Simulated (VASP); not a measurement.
Here is a VASP 6.6.1 calculation.

File INCAR:

```
PREC     = Accurate       # precision mode
ENCUT    = 520            # plane-wave cutoff, eV
EDIFF    = 1E-6           # SCF threshold, eV
ISMEAR   = -1             # smearing method
SIGMA    = 0.02           # smearing width, eV
LREAL    = F              # projectors in reciprocal space
LASPH    = T              # aspherical terms in the spheres
NELM     = 120            # most SCF steps
ALGO     = Normal         # electronic algorithm
ISIF     = 2              # what is computed and relaxed
LWAVE    = F              # write WAVECAR
LCHARG   = F              # write CHGCAR
GGA      = PS             # functional
NBANDS   = 43             # bands
GGA_COMPAT= F
```

Contents of KPOINTS:

```
Automatic mesh
0
Gamma
  2 2 3
```

File POSCAR:

```
B8N6O
1.0
   -2.5360000000     -4.3924810000      0.0000000000
    3.8040000000     -2.1962400000      0.0000000000
    0.0000000000      0.0000000000      4.1990000000
B N O
8 6 1
Direct
    0.4954579863      0.6576144725      0.0064693975
    0.4705225662      0.3315897024      0.5390454870
    0.2544139746      0.1640651524      0.0261255061
    0.2423269615      0.7797455769      0.5195027387
   -0.0100684517      0.6745608324     -0.0396294356
    0.0995026557      0.4036300565      0.5410166706
    0.7657862900      0.1442844457     -0.0180373899
    0.6815267505      0.8763858673      0.4941778995
    0.5009230627      0.6506101175      0.3701859967
    0.5051656871      0.3242547798      0.8997706597
    0.2503506707      0.1506585964      0.3914279590
    0.2474528762      0.8326967650      0.8939166468
    0.0083764246      0.3380298666      0.8865272684
    0.7386876913      0.8274702905      0.8346149083
   -0.1559238088      1.0138552105      0.2878354370
```

Potentials or basis: VASP PAW PBE potentials, release 64 (B, N, O).

Command:

```console
$ cat potpaw_PBE.64/B/POTCAR potpaw_PBE.64/N/POTCAR potpaw_PBE.64/O/POTCAR > POTCAR
$ mpirun -np 1 vasp_std > vasp.out
```

(1) Predict the largest force.

(2) Estimate the band gap on the k mesh.

(3) What does it give for the pressure?

Results:

(1) 1.831 eV/Å.

(2) 0.85 eV.

(3) 15.4 GPa.

Caveat: the k points lie up to 0.72 Å⁻¹ apart; the PAW data sets were made with another functional, which shifts forces and pressure a little.

Cost: the PBEsol single point behind this (15 atoms in its input) took 56 s on one MPI rank of Intel Xeon 8481C. The host was shared with other jobs.
